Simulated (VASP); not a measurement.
A run of VASP 6.6.1 is set up as follows.

The input INCAR:

```
  PREC = Accurate
  ENCUT = 600
  EDIFF = 1E-7
  ISMEAR = 0
  SIGMA = 0.1
  LREAL = F
  LASPH = T
  NELM = 80
  ALGO = Normal
  ISIF = 3
  LWAVE = F
  LCHARG = F
  GGA = PE
  IBRION = 2
  NSW = 100
  EDIFFG = -0.01
```

The input KPOINTS:

```
regular mesh
0
Gamma
  10 10 10
```

Contents of POSCAR:

```
SnTe3
1.0
    0.0000000000      3.8612189300      3.8612189300
    3.8612189300      0.0000000000      3.8612189300
    3.8612189300      3.8612189300      0.0000000000
Sn Te
1 3
Direct
    0.0000000000      0.0000000000      0.0000000000
    0.2500000000      0.2500000000      0.2500000000
    0.7500000000      0.7500000000      0.7500000000
    0.5000000000      0.5000000000      0.5000000000
```

Potentials or basis: VASP PAW PBE potentials, release 64 (Sn_d, Te).

Launch:

```console
$ cat potpaw_PBE.64/Sn_d/POTCAR potpaw_PBE.64/Te/POTCAR > POTCAR
$ mpirun -np 1 vasp_std > vasp.out
```

(1) What does it give for the band gap on the k mesh?

Answers

(1) zero (bands 16 and 17 overlap by 2.23 eV).

Caveat: the relaxation stopped at its first step, so nothing moved; spin-orbit coupling is left out, which moves the levels of the heavy elements.

The PBE cell relaxation behind this (4 atoms in its input) took 91 s of wall time on one MPI rank of Intel Xeon 6975P-C (Granite Rapids). The host was shared with other jobs.
